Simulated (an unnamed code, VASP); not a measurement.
# One calculation of CaB6, two programs

The input INCAR:

```
ALGO = Normal ; EDIFF = 1E-7
EDIFFG = -0.08 ; ENCUT = 500
GGA = PE ; GGA_COMPAT = F
IBRION = 2 ; ISIF = 3
ISMEAR = 0 ; LASPH = T
LCHARG = F ; LREAL = F
LWAVE = F ; NELM = 120
NELMIN = 4 ; NSW = 36
PREC = Accurate ; SIGMA = 0.2
```

Contents of KPOINTS:

```
k-points
0
Gamma
  4 4 4
```

Contents of POSCAR:

```
CaB6
1.0
    0.0000000000      3.3989147100      3.3989147100
    3.3989147100      0.0000000000      3.3989147100
    3.3989147100      3.3989147100      0.0000000000
Ca B
1 6
Direct
    0.5000000000      0.5000000000      0.5000000000
    0.0842908400      0.4157091600      0.4157091600
    0.4157091600      0.0842908400      0.0842908400
    0.4157091600      0.0842908400      0.4157091600
    0.0842908400      0.4157091600      0.0842908400
    0.4157091600      0.4157091600      0.0842908400
    0.0842908400      0.0842908400      0.4157091600
```

Input for the unnamed code:

```yaml
crystal:
  lattice:
    - [0.0, 3.39891471, 3.39891471]
    - [3.39891471, 0.0, 3.39891471]
    - [3.39891471, 3.39891471, 0.0]
  atoms:
    - { symbol: Ca, position: [0.5, 0.5, 0.5] }
    - { symbol: B, position: [0.08429084, 0.41570916, 0.41570916] }
    - { symbol: B, position: [0.41570916, 0.08429084, 0.08429084] }
    - { symbol: B, position: [0.41570916, 0.08429084, 0.41570916] }
    - { symbol: B, position: [0.08429084, 0.41570916, 0.08429084] }
    - { symbol: B, position: [0.41570916, 0.41570916, 0.08429084] }
    - { symbol: B, position: [0.08429084, 0.08429084, 0.41570916] }
basis:
  ecutwfc: 420
kpoints:
  mp_grid: { grid: [4, 4, 4] }
hamiltonian:
  xc: pbe
scf:
  occupations: { method: gaussian, width: 0.2 }
  lower_state_search: "off"
output:
  forces: true
  stress: true
  eigenvalues: true
relax:
  adjacent_minimum: "off"
  f_tol: 0.08
  max_steps: 16
  cell: { stress_tol: 0.8 }
```

Alike in both runs: task relaxation of cell and atoms; functional PBE; k mesh 4 × 4 × 4; occupations gaussian, width 0.2 eV; no spin polarisation.

|  | VASP | unnamed code |
| --- | --- | --- |
| version | VASP 6.6.1 | unnamed code |
| potentials or method | VASP PAW PBE potentials, release 64 (Ca_sv, B) | scalar-relativistic, plane waves, PAW |
| plane-wave cutoff (eV) | 500 | 420 |
| valence electrons in the cell | 28 | 28 |

VASP gave:

* gap on the k mesh at the Fermi level, each at its own relaxed structure (eV): none
* relaxed volume (Å³/atom): 15.73
* relaxed length of the cell vector where the two differ most in proportion (Å): 5.380

Problem. Estimate the unnamed code's values.

Solution. gap on the k mesh at the Fermi level, each at its own relaxed structure (eV): none; relaxed volume (Å³/atom): 15.38; relaxed length of the cell vector where the two differ most in proportion (Å): 5.339.

A gap of «none» marks a metal or a gap that the smearing closes.

The k mesh is coarse, so the values compare programs but aren't converged. Noted on VASP's run: the volume moved by over 15 %.

How long it took:

- unnamed code: 7.9 s of wall time on 1 thread of an Intel Xeon at 2.3 GHz, started by `dft run input.yaml --threads 1 --pin off --max-ram 2560MiB --backend cpu --events-out ev --progress --plain --runs-dir out`.

Each run was timed once on a shared host, so it is rough. The unnamed code's time covers its whole relaxation, of 7 steps. The unnamed code was a development build. These times show the scale of the cost.
